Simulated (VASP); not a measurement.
Input of a VASP 6.6.1 run:

File POSCAR:

```
C
1.0
    0.0000000000      1.7834400000      1.7834400000
    1.7834400000      0.0000000000      1.7834400000
    1.7834400000      1.7834400000      0.0000000000
C
2
Direct
    0.5000000000      0.5000000000      0.5000000000
    0.7500000000      0.7500000000      0.7500000000
```

File INCAR.step1:

```
PREC = Accurate
ENCUT = 660
ISMEAR = -1
SIGMA = 0.15
LREAL = False
LASPH = True
NELM = 120
NBANDS = 11
GGA = PE
ALGO = Normal
EDIFF = 1E-5
LWAVE = True
LCHARG = False
GGA_COMPAT = False
```

The input INCAR.step2:

```
PREC = Accurate
ENCUT = 660
EDIFF = 1E-6
ISMEAR = -1
SIGMA = 0.15
LREAL = False
LASPH = True
NELM = 120
ALGO = Normal
ISIF = 2
LWAVE = False
LCHARG = False
METAGGA = R2SCAN
LMIXTAU = True
NBANDS = 11
ISTART = 1
GGA_COMPAT = False
```

File KPOINTS:

```
regular mesh
0
Gamma
  12 12 12
```

Potentials or basis: VASP PAW PBE potentials, release 64 (C).

Launch:

```bash
$ cat potpaw_PBE.64/C/POTCAR > POTCAR
$ cp INCAR.step1 INCAR
$ mpirun -np 1 vasp_std > vasp.out
$ cp INCAR.step2 INCAR
$ mpirun -np 1 vasp_std > vasp.out
```

(1) Estimate the band gap on the k mesh.

(2) Predict the pressure.

Results:

(1) 4.34 eV (least direct gap 5.84 eV).

(2) -2.4 GPa.

Caveat: the PAW data sets were made with another functional, which shifts forces and pressure a little.

The r2SCAN single point behind this (2 atoms in its input) needed 34 s of wall time on one MPI rank of Intel Xeon 8481C. The host was shared with other jobs.
